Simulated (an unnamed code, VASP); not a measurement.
**Two plane-wave programs on SnO2**

File INCAR:

```
SYSTEM = SnO2
PREC = Accurate ; ENCUT = 520
EDIFF = 1E-6 ; ISMEAR = -1
SIGMA = 0.02 ; LREAL = .False.
LASPH = .True. ; NELM = 60
ALGO = Normal ; ISIF = 2
LWAVE = .False. ; LCHARG = .False.
GGA = PE ; IBRION = 2
NSW = 80 ; EDIFFG = -0.02
```

File KPOINTS:

```
regular mesh
0
Gamma
  7 7 9
  0 0 0
```

The input POSCAR:

```
SnO2
1.0
    4.7380000000      0.0000000000      0.0000000000
    0.0000000000      4.7380000000      0.0000000000
    0.0000000000      0.0000000000      3.1546350000
Sn O
2 4
Direct
    0.0000000000      0.0000000000      0.0000000000
    0.5000000000      0.5000000000      0.5000000000
    0.3053957314      0.3053957314      0.0000000000
    0.1946042686      0.8053957314      0.5000000000
    0.6946042686      0.6946042686      0.0000000000
    0.8053957314      0.1946042686      0.5000000000
```

Input for the unnamed code:

```yaml
crystal:
  lattice:
    - [4.738, 0.0, 0.0]
    - [0.0, 4.738, 0.0]
    - [0.0, 0.0, 3.154635]
  atoms:
    - { symbol: Sn, position: [0.0, 0.0, 0.0] }
    - { symbol: Sn, position: [0.5, 0.5, 0.5] }
    - { symbol: O, position: [0.3053957314, 0.3053957314, 0.0] }
    - { symbol: O, position: [0.1946042686, 0.8053957314, 0.5] }
    - { symbol: O, position: [0.6946042686, 0.6946042686, 0.0] }
    - { symbol: O, position: [0.8053957314, 0.1946042686, 0.5] }
kpoints:
  mp_grid: { grid: [7, 7, 9] }
scf:
  occupations: { method: fermi_dirac, width: 0.02 }
hamiltonian:
  xc: pbe
  pseudopotentials: { kind: paw }
output:
  forces: true
  stress: true
  populations: true
  efg:
    quadrupole_moments_barn: { Sn: -0.132, O: -0.02558 }
    contact_densities: true
relax:
  f_tol: 0.02
  max_steps: 60
```

Change from the starting cell: z stretched by -1 %, ions relaxed.

Alike in both runs: task relaxation of the atoms; functional PBE; k mesh 7 × 7 × 9; occupations fermi-dirac, width 0.02 eV; no spin polarisation.

```csv
,VASP,unnamed code
version,VASP 6.6.1,unnamed code
potentials or method,"VASP PAW PBE potentials, release 64 (Sn_d, O)","plane-wave PAW, scalar-relativistic"
plane-wave cutoff (eV),520,420
valence electrons in the cell,52,52
```

|  | VASP | unnamed code | unnamed code less VASP |
| --- | --- | --- | --- |
| gap on the k mesh at the Fermi level, each at its own relaxed structure (eV) | 1.37 | 1.39 | +0.016 |

The unnamed code's warnings: stress scf threshold loose.

Run times:

- unnamed code: 10 s of wall time on 1 thread of an Intel Xeon 6975P-C (Granite Rapids), started by `dft run input.yaml --threads 1 --pin off --max-ram 3072MiB --backend cpu --events-out ev --progress --plain --runs-dir out`.

Each time is that of a single run on a shared host, so it is rough. The unnamed code's time covers its whole relaxation, of 2 steps. The unnamed code was a development build. These times show the scale of the cost.
